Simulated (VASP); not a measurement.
# Cr (Pm-3m) in VASP: further runs

The runs below take Cr through relaxation of cell and atoms, single point, with revPBE.

All numbers are computed with VASP 6.6.1; they aren't measurements. Logs are shortened: lines on timing, memory, paths and dates and some standing lists are left out, and cuts for length are marked.

## 1. The cell of the first run

The structure is cubic, space group Pm-3m (No. 221). Conventional cell: a = 2.348 Å, b = 2.348 Å, c = 2.348 Å, α = 90.00°, β = 90.00°, γ = 90.00°. Cr (site symmetry m-3m) has 6 Cr at 2.35 Å within 3.1 Å.

## 2. Relaxation of cell and atoms, revPBE

INCAR reads:

```
SYSTEM = Cr
ALGO = Normal
EDIFF = 1E-6
EDIFFG = -0.01
ENCUT = 600
GGA = RE
IBRION = 2
ISIF = 3
ISMEAR = -1
LASPH = .True.
LCHARG = .False.
LREAL = .False.
LWAVE = .False.
NELM = 60
NSW = 80
PREC = Accurate
SIGMA = 0.1
```

KPOINTS reads:

```
k-points
0
Gamma
  13 13 13
  0 0 0
```

POSCAR reads:

```
Cr
1.0
    2.3484326893      0.0000000000      0.0000000000
    0.0000000000      2.3484326893      0.0000000000
    0.0000000000      0.0000000000      2.3484326893
Cr
1
Direct
    0.0000000000      0.0000000000      0.0000000000
```

Potentials or basis: VASP PAW PBE potentials, release 64 (Cr_pv).

The run is started by

```console
$ cat potpaw_PBE.64/Cr_pv/POTCAR > POTCAR
$ mpirun -np 1 vasp_std > vasp.out
```

OUTCAR:

```text
SYSTEM = Cr
   EDIFF = 1E-6
   EDIFFG = -0.01
   ENCUT = 600
   GGA = RE
   IBRION = 2
   ISIF = 3
   ISMEAR = -1
   LASPH = .True.
   LREAL = .False.
   NELM = 60
   NSW = 80
   PREC = Accurate

 ion  position               nearest neighbor table
   1  0.000  0.000  0.000-

  LATTYP: Found a simple cubic cell.
 ALAT       =     2.3484326893

  Lattice vectors:

 A1 = (   2.3484326893,   0.0000000000,   0.0000000000)
 A2 = (   0.0000000000,   2.3484326893,   0.0000000000)
 A3 = (   0.0000000000,   0.0000000000,   2.3484326893)

Analysis of symmetry for initial positions (statically):
=====================================================================
 Subroutine PRICEL returns:
 Original cell was already a primitive cell.

 Routine SETGRP: Setting up the symmetry group for a
 simple cubic supercell.

 Subroutine GETGRP returns: Found 48 space group operations
 (whereof 48 operations were pure point group operations)
 out of a pool of 48 trial point group operations.

The static configuration has the point symmetry O_h .

Analysis of symmetry for dynamics (positions and initial velocities):
=====================================================================
 Subroutine PRICEL returns:
 Original cell was already a primitive cell.

 Routine SETGRP: Setting up the symmetry group for a
 simple cubic supercell.

 Subroutine GETGRP returns: Found 48 space group operations
 (whereof 48 operations were pure point group operations)
 out of a pool of 48 trial point group operations.

The dynamic configuration has the point symmetry O_h .

 Subroutine INISYM returns: Found 48 space group operations
 (whereof 48 operations are pure point group operations),
 and found     1 'primitive' translations

----------------------------------------------------------------------------------------

                                     Primitive cell

  volume of cell :      12.9519

  direct lattice vectors                    reciprocal lattice vectors
     2.348432689  0.000000000  0.000000000     0.425815909  0.000000000  0.000000000
     0.000000000  2.348432689  0.000000000     0.000000000  0.425815909  0.000000000
     0.000000000  0.000000000  2.348432689     0.000000000  0.000000000  0.425815909

  length of vectors
     2.348432689  2.348432689  2.348432689     0.425815909  0.425815909  0.425815909
[... 89 lines left out ...]
   PSTRESS=    0.0 pullay stress
   NELECT =      12.0000    total number of electrons
   NUPDOWN=      -1.0000    fix difference up-down
   EMIN   =  10.00;   EMAX   =-10.00  energy-range for DOS
   EFERMI =   0.00;   METHOD = LEGACY
   ISMEAR =    -1;   SIGMA  =   0.10  broadening in eV -4-tet -1-fermi 0-gaus
   EFERMI_NEDOS =   21; number of points for ismear=-14 and -15
   IALGO  =     38    algorithm
   IMIX   =      4    mixing-type and parameters
     AMIX     =   0.40;   BMIX     =  1.00
     AMIX_MAG =   1.60;   BMIX_MAG =  1.00
  volume/ion in A,a.u.               =      12.95        87.40
  Fermi-wavevector in a.u.,A,eV,Ry     =   1.595967  3.015940 34.655527  2.547109
  Thomas-Fermi vector in A             =   2.693803
   LORBIT       =      0    0 simple, 1 ext, 2 COOP (PROOUT), +10 PAW based schemes
   GGA     = RE    functional components
   LHFCALC =     F    Hartree Fock is set to
   AEXX    =    0.0000 exact exchange contribution
   IVDW    =     0    specifies the selected vdW correction
   LEPSILON=     F    determine dielectric tensor
   LRPA    =     F    only Hartree local field effects (RPA)
 conjugate gradient relaxation of ions
 non-spin polarized calculation
  energy-cutoff  :      600.00
  volume of cell :       12.95
 maximum number of plane-waves:       449
 NGX is ok and might be reduce to    20
   NGX =  9   NGY =  9   NGZ =  9

--------------------------------------- Ionic step        1  -------------------------------------------

 number of electron      12.0000009 magnetization

 Free energy of the ion-electron system (eV)
  ---------------------------------------------------
  ext. energy  EPLUGINS =         0.00000000
  ---------------------------------------------------
  free energy    TOTEN  =        -8.12046610 eV

  energy without entropy =       -8.08176359  energy(sigma->0) =       -8.10111485

------------------------ aborting loop because EDIFF is reached ----------------------------------------

  FORCE on cell =-STRESS in cart. coord.  units (eV):
  Direction    XX          YY          ZZ          XY          YZ          ZX
  --------------------------------------------------------------------------------------
  -------------------------------------------------------------------------------------
  Total        0.0555112      0.0555112      0.0555112      0.0000000      0.0000000     -0.0000000
  in kB        6.8668357      6.8668357      6.8668357      0.0000000      0.0000000     -0.0000000
  external PRESSURE =       6.8668357 kB  Pullay stress =       0.0000000 kB
[... 57 lines left out ...]
--------------------------------------- Ionic step        3  -------------------------------------------

 number of electron      12.0000008 magnetization

 Free energy of the ion-electron system (eV)
  ---------------------------------------------------
  ext. energy  EPLUGINS =         0.00000000
  ---------------------------------------------------
  free energy    TOTEN  =        -8.12057037 eV

  energy without entropy =       -8.08162943  energy(sigma->0) =       -8.10109990

 E-fermi :   9.5616     XC(G=0): -12.7896

 val. band max:        9.5365873845   @ k =   0.3846   0.1538   0.1538
 cond. band min:       9.6060851986   @ k =   0.3846   0.3077   0.1538
 fundamental gap:      0.0694978141
 Fermi energy:         9.5615818367

 k-point     1 :       0.0000    0.0000    0.0000
  band No.  band energies     occupation
      1     -33.0500      2.00000
      2     -33.0500      2.00000
      3     -33.0500      2.00000
      4       2.2476      2.00000
      5       6.4314      2.00000
      6       6.4314      2.00000
      7      11.9659      0.00000
      8      11.9659      0.00000
      9      11.9659      0.00000
     10      17.1044      0.00000
[... 287 lines left out ...]
 k-point    24 :       0.3846    0.3077    0.0000
  band No.  band energies     occupation
      1     -33.8191      2.00000
      2     -33.6116      2.00000
      3     -32.9180      2.00000
      4       5.9377      2.00000
      5       7.4372      2.00000
      6      10.1698      0.00456
      7      10.5264      0.00013
      8      10.9325      0.00000
      9      12.1128      0.00000
     10      17.1011      0.00000

 [... further k-points ...]
[... 5 lines left out ...]
  --------------------------------------------------------------------------------------
  -------------------------------------------------------------------------------------
  Total        0.0064006      0.0064006      0.0064006     -0.0000000     -0.0000000      0.0000000
  in kB        0.7890967      0.7890967      0.7890967     -0.0000000     -0.0000000      0.0000000
  external PRESSURE =       0.7890967 kB  Pullay stress =       0.0000000 kB
[... 16 lines left out ...]
  FREE ENERGIE OF THE ION-ELECTRON SYSTEM (eV)
  ---------------------------------------------------
  free  energy   TOTEN  =        -8.1205703713 eV

  energy  without entropy=       -8.0816294256  energy(sigma->0) =       -8.10109990

 reached required accuracy - stopping structural energy minimisation
```

Wall time 17 s (1 thread of Intel Xeon Platinum 8259CL at 2.50GHz (Skylake/Cascade Lake), shared host); peak memory 0.13 GiB.

What came out:

```yaml
Free_energy: -8.1206 eV
Relaxed_volume: 13.00 Å³/atom
Relaxed_cell: a = 2.351 Å, b = 2.351 Å, c = 2.351 Å, α = 90.00°, β = 90.00°, γ = 90.00°
Space_group_after_relaxing_to_0.05_Å: Pm-3m (No. 221)
Energy_gained_by_relaxing: 0.1 meV/atom
Ionic_steps: 3
Pressure_after_relaxing: 0.1 GPa
Band_gap_on_the_k_mesh: zero (band 6 reaches 10.57 eV, above the bottom of band 7 at 9.09 eV)
```

Step by step:
```csv
step,energy change (eV),largest force (eV/Å),pressure (GPa),volume (Å³)
1,0.0000,0.0000,0.69,12.95
2,0.0000,0.0000,-0.53,13.06
3,-0.0001,0.0000,0.08,13.00
```

Final structure:
```
CELL_PARAMETERS angstrom
2.35108 0.00000 0.00000
0.00000 2.35108 0.00000
0.00000 0.00000 2.35108
ATOMIC_POSITIONS crystal
Cr 0.00000 0.00000 0.00000
```

Caveat: the PAW data sets were made with another functional, which shifts forces and pressure a little; the run has no spin polarisation.

## 3. Single point, revPBE

This run uses another cell than the first one, of 13.02 Å³/atom, 1.005 times its volume.

INCAR reads:

```
PREC = Accurate
ENCUT = 520
EDIFF = 1E-7
ISMEAR = -1
SIGMA = 0.1
LREAL = False
LASPH = True
NELM = 60
ALGO = Normal
ISIF = 2
LWAVE = False
LCHARG = False
GGA = RE
NBANDS = 12
```

KPOINTS reads:

```
Automatic mesh
0
Gamma
  22 22 22
```

POSCAR reads:

```
Cr
1.0
    2.3522879563      0.0000000000      0.0000000000
    0.0000000000      2.3522879563      0.0000000000
    0.0000000000      0.0000000000      2.3522879563
Cr
1
Direct
    0.0000000000      0.0000000000      0.0000000000
```

Potentials or basis: VASP PAW PBE potentials, release 64 (Cr_pv).

The run is started by

```console
$ cat potpaw_PBE.64/Cr_pv/POTCAR > POTCAR
$ mpirun -np 1 vasp_std > vasp.out
```

OUTCAR:

```text
PREC = Accurate
   ENCUT = 520
   EDIFF = 1E-7
   ISMEAR = -1
   LREAL = False
   LASPH = True
   NELM = 60
   ISIF = 2
   GGA = RE

 ion  position               nearest neighbor table
   1  0.000  0.000  0.000-

  LATTYP: Found a simple cubic cell.
 ALAT       =     2.3522879563

  Lattice vectors:

 A1 = (   2.3522879563,   0.0000000000,   0.0000000000)
 A2 = (   0.0000000000,   2.3522879563,   0.0000000000)
 A3 = (   0.0000000000,   0.0000000000,   2.3522879563)

Analysis of symmetry for initial positions (statically):
=====================================================================
 Subroutine PRICEL returns:
 Original cell was already a primitive cell.

 Routine SETGRP: Setting up the symmetry group for a
 simple cubic supercell.

 Subroutine GETGRP returns: Found 48 space group operations
 (whereof 48 operations were pure point group operations)
 out of a pool of 48 trial point group operations.

The static configuration has the point symmetry O_h .

Analysis of symmetry for dynamics (positions and initial velocities):
[... 158 lines left out ...]

 val. band max:        9.5261935098   @ k =   0.3636   0.2727   0.0000
 cond. band min:       9.5418757884   @ k =   0.4091   0.2727   0.0909
 fundamental gap:      0.0156822786
 Fermi energy:         9.5381377103

 k-point     1 :       0.0000    0.0000    0.0000
  band No.  band energies     occupation
      1     -33.0665      2.00000
      2     -33.0665      2.00000
      3     -33.0665      2.00000
      4       2.2337      2.00000
      5       6.4216      2.00000
      6       6.4216      2.00000
      7      11.9461      0.00000
      8      11.9461      0.00000
      9      11.9461      0.00000
     10      17.0881      0.00000
     11      28.9336      0.00000
     12      28.9336      0.00000
[... 331 lines left out ...]
 k-point    24 :       0.0909    0.0909    0.0000
  band No.  band energies     occupation
      1     -33.1447      2.00000
      2     -33.1349      2.00000
      3     -33.0528      2.00000
      4       2.7468      2.00000
      5       6.5950      2.00000
      6       6.7280      2.00000
      7      11.5923      0.00000
      8      11.7553      0.00000
      9      11.8205      0.00000
     10      17.0878      0.00000
     11      26.9627      0.00000
     12      27.2764      0.00000

 [... further k-points ...]
[... 5 lines left out ...]
  --------------------------------------------------------------------------------------
  -------------------------------------------------------------------------------------
  Total        0.0166461      0.0166461      0.0166461      0.0000000     -0.0000000     -0.0000000
  in kB        2.0490436      2.0490436      2.0490436      0.0000000     -0.0000000     -0.0000000
  external PRESSURE =       2.0490436 kB  Pullay stress =       0.0000000 kB

 VOLUME and BASIS-vectors are now :
 -----------------------------------------------------------------------------
  energy-cutoff  :      520.00
  volume of cell :       13.02
      direct lattice vectors                 reciprocal lattice vectors
     2.352287956  0.000000000  0.000000000     0.425118021  0.000000000  0.000000000
     0.000000000  2.352287956  0.000000000     0.000000000  0.425118021  0.000000000
     0.000000000  0.000000000  2.352287956     0.000000000  0.000000000  0.425118021

 POSITION                                       TOTAL-FORCE (eV/Angst)
 -----------------------------------------------------------------------------------
      0.00000      0.00000      0.00000         0.000000      0.000000      0.000000
 -----------------------------------------------------------------------------------
    total drift:                                0.000000      0.000000      0.000000

  FREE ENERGIE OF THE ION-ELECTRON SYSTEM (eV)
  ---------------------------------------------------
  free  energy   TOTEN  =        -8.1134574654 eV

  energy  without entropy=       -8.0674729457  energy(sigma->0) =       -8.09046521
```

OSZICAR:

```text
N       E                     dE             d eps       ncg     rms          rms(c)
DAV:   1     0.838168613143E+02    0.83817E+02   -0.71381E+03  8772   0.117E+03
DAV:   2    -0.780072466005E+01   -0.91618E+02   -0.87879E+02  8848   0.295E+02
DAV:   3    -0.915328063191E+01   -0.13526E+01   -0.13428E+01  9708   0.434E+01
DAV:   4    -0.916119514975E+01   -0.79145E-02   -0.79142E-02  9436   0.333E+00
DAV:   5    -0.916130177624E+01   -0.10663E-03   -0.10663E-03  9684   0.357E-01    0.101E+01
DAV:   6    -0.812493166221E+01    0.10364E+01   -0.36264E+00  9188   0.285E+01    0.168E+00
DAV:   7    -0.811592123484E+01    0.90104E-02   -0.55212E-02  8964   0.343E+00    0.992E-01
DAV:   8    -0.811354417414E+01    0.23771E-02   -0.43369E-03  9716   0.754E-01    0.112E-01
DAV:   9    -0.811347878346E+01    0.65391E-04   -0.43545E-04  9064   0.290E-01    0.371E-02
DAV:  10    -0.811345830457E+01    0.20479E-04   -0.18068E-05  9580   0.647E-02    0.288E-03
DAV:  11    -0.811345727869E+01    0.10259E-05   -0.20167E-07  8388   0.594E-03    0.106E-03
DAV:  12    -0.811345744691E+01   -0.16822E-06   -0.25338E-08  4848   0.203E-03    0.110E-04
DAV:  13    -0.811345746535E+01   -0.18447E-07   -0.13974E-09  4612   0.501E-04
   1 F= -.81134575E+01 E0= -.80904652E+01  d E =-.459845E-01
```

stdout:

```text
POSCAR found type information on POSCAR Cr
 POSCAR found :  1 types and       1 ions
 scaLAPACK will be used
 -----------------------------------------------------------------------------
|                                                                             |
|                                                                             |
|     You enforced a specific xc type in the INCAR file but a different       |
|     I HOPE YOU KNOW WHAT YOU ARE DOING!                                     |
|                                                                             |
 -----------------------------------------------------------------------------

 LDA part: xc-table for (Slater+PW92), standard interpolation
 POSCAR, INCAR and KPOINTS ok, starting setup
 FFT: planning ... GRIDC
 FFT: planning ... GRID_SOFT
 FFT: planning ... GRID
 WAVECAR not read
 entering main loop
```

Run time: 32 s. Hardware: 1 thread of Intel Xeon Platinum 8259CL at 2.50GHz (Skylake/Cascade Lake), shared host; peak memory 0.16 GiB.

What came out:

| Item | Value |
| --- | --- |
| Free energy | -8.1135 eV |
| Pressure | 0.2 GPa |
| Band gap on the k mesh | zero (band 6 reaches 10.60 eV, above the bottom of band 7 at 8.94 eV) |

Caveat: the PAW data sets were made with another functional, which shifts forces and pressure a little; the run has no spin polarisation. Spin polarisation is off, so any magnetic state and its effect on volume and gap are missing.
